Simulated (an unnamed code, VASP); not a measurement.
**MgZnTe2 in VASP and in the unnamed code**

File INCAR:

```
ALGO = Normal ; EDIFF = 1E-6
ENCUT = 600 ; GGA = PE
GGA_COMPAT = False ; ISIF = 2
ISMEAR = 0 ; LASPH = True
LCHARG = True ; LELF = True
LREAL = False ; LVHAR = True
LWAVE = False ; NBANDS = 21
NELM = 120 ; PREC = Accurate
SIGMA = 0.2
```

File KPOINTS:

```
k-points
0
Gamma
  4 4 4
```

Contents of POSCAR:

```
MgZnTe2
1.0
    2.2188780576      1.2810698439      7.3048485520
   -2.2188780576      1.2810698439      7.3048485520
    0.0000000000     -2.5621396877      7.3048485520
Mg Zn Te
1 1 2
Direct
    0.9995231910     -0.0004768090     -0.0004768090
    0.4999328939      0.4999328939      0.4999328939
    0.3789576326      0.3789576326      0.3789576326
    0.8715862825      0.8715862825      0.8715862825
```

Input for the unnamed code:

```yaml
crystal:
  lattice:
    - [2.2188780576, 1.2810698439, 7.304848552]
    - [-2.2188780576, 1.2810698439, 7.304848552]
    - [0.0, -2.5621396877, 7.304848552]
  atoms:
    - { symbol: Mg, position: [0.999523191, -0.000476809, -0.000476809] }
    - { symbol: Zn, position: [0.4999328939, 0.4999328939, 0.4999328939] }
    - { symbol: Te, position: [0.3789576326, 0.3789576326, 0.3789576326] }
    - { symbol: Te, position: [0.8715862825, 0.8715862825, 0.8715862825] }
kpoints:
  mp_grid: { grid: [4, 4, 4] }
hamiltonian:
  xc: pbe
scf:
  occupations: { method: gaussian, width: 0.2 }
  n_extra_bands: 5
output:
  forces: true
  stress: true
  eigenvalues: true
```

Alike in both runs: task single point; functional PBE; k mesh 4 × 4 × 4; occupations gaussian, width 0.2 eV; no spin polarisation.

|  | VASP | unnamed code |
| --- | --- | --- |
| version | VASP 6.6.1 | unnamed code |
| potentials or method | VASP PAW PBE potentials, release 64 (Mg, Zn, Te) | plane waves |
| plane-wave cutoff (eV) | 600 | 420 |
| valence electrons in the cell | 26 | 54 |

```tsv
	VASP	unnamed code	unnamed code less VASP
pressure (GPa)	1.2	1.2	-0.03
traceless stress, the component that is largest in VASP (GPa)	-0.21	-0.21	+0.003
rms of the force components (eV/Å)	0.024	0.020	-0.0040
```

Atom by atom the forces differ by 0.004 eV/Å (rms over components). VASP's potentials hold 26 valence electrons a cell and the unnamed code's 54, so a difference there can come from the potentials and not from the codes.

Neither program's run includes spin-orbit coupling.

How long it took:

- unnamed code: 2.6 s of wall time on 4 threads of an Arm Neoverse N1, started by `dft run input.yaml --threads 4 --pin off --max-ram 3686MiB --backend cpu --events-out ev --progress --plain --runs-dir out`.

Each run was timed once on a host shared with other jobs, which can slow it. A time includes anything else that the run computed. The unnamed code was a development build. These times show the scale of the cost.
